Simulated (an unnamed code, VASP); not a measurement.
**Ta4C3: VASP beside the unnamed code**

Contents of INCAR:

```
PREC = Accurate
ENCUT = 520
EDIFF = 1E-7
ISMEAR = 0
SIGMA = 0.15
LREAL = F
LASPH = T
NELM = 60
ALGO = Normal
ISIF = 2
LWAVE = F
LCHARG = F
GGA = PS
NBANDS = 37
```

The input KPOINTS:

```
Automatic mesh
0
Gamma
  10 10 10
```

POSCAR

```
Ta4C3
1.0
    4.4026021986      0.0000000000      0.0000000000
    0.0000000000      4.4026021986      0.0000000000
    0.0000000000      0.0000000000      4.4026021986
Ta C
4 3
Direct
    0.0000000000      0.5000000000      0.5000000000
    0.5000000000      0.0000000000      0.5000000000
    0.5000000000      0.5000000000      0.0000000000
   -0.0908553583      0.0000000000      0.0000000000
    0.5000000000      0.0000000000      0.0000000000
    0.0000000000      0.5000000000      0.0000000000
    0.0000000000      0.0000000000      0.5000000000
```

Input for the unnamed code:

```yaml
crystal:
  lattice:
    - [4.4026021986, 0.0, 0.0]
    - [0.0, 4.4026021986, 0.0]
    - [0.0, 0.0, 4.4026021986]
  atoms:
    - { symbol: Ta, position: [0.0, 0.5, 0.5] }
    - { symbol: Ta, position: [0.5, 0.0, 0.5] }
    - { symbol: Ta, position: [0.5, 0.5, 0.0] }
    - { symbol: Ta, position: [-0.0908553583, 0.0, 0.0] }
    - { symbol: C, position: [0.5, 0.0, 0.0] }
    - { symbol: C, position: [0.0, 0.5, 0.0] }
    - { symbol: C, position: [0.0, 0.0, 0.5] }
basis:
  ecutwfc: 420
kpoints:
  mp_grid: { grid: [10, 10, 10] }
hamiltonian:
  xc: pbesol
scf:
  occupations: { method: gaussian, width: 0.15 }
output:
  forces: true
  stress: true
  eigenvalues: true
```

Alike in both runs: task single point; functional PBEsol; k mesh 10 × 10 × 10; occupations gaussian, width 0.15 eV; no spin polarisation.

```csv
,VASP,unnamed code
version,VASP 6.6.1,unnamed code
potentials or method,"VASP PAW PBE potentials, release 64 (Ta_pv, C)","scalar-relativistic, plane waves, PAW"
plane-wave cutoff (eV),520,420
valence electrons in the cell,56,64
```

The unnamed code gave:

```
gap on the k mesh at the Fermi level (eV)                     : none
pressure (GPa)                                                : 11.0
traceless stress, the component that is largest in VASP (GPa) : 16.49
rms of the force components (eV/Å)                            : 2.927
```

Q: Which values does VASP return?

A: gap on the k mesh at the Fermi level (eV): none; pressure (GPa): 11.8; traceless stress, the component that is largest in VASP (GPa): 16.80; rms of the force components (eV/Å): 2.972.

VASP's potentials were made for PBE, not for PBEsol. Atom by atom the forces differ by 0.049 eV/Å (rms over components). A gap of «none» marks a metal or a gap that the smearing closes. VASP's potentials hold 56 valence electrons a cell and the unnamed code's 64, so a difference there can come from the potentials and not from the codes.

Spin-orbit coupling is off throughout.

Run times:

- unnamed code: 27 s of wall time on 2 threads of an Intel Xeon Platinum 8259CL (Skylake/Cascade Lake), started by `dft run input.yaml --threads 2 --pin off --max-ram 5120MiB --backend cpu --events-out ev --progress --plain --runs-dir out`.

Each run was timed once on a shared host, so it is rough. A time includes anything else that the run computed. The unnamed code was a development build. These times show the scale of the cost.
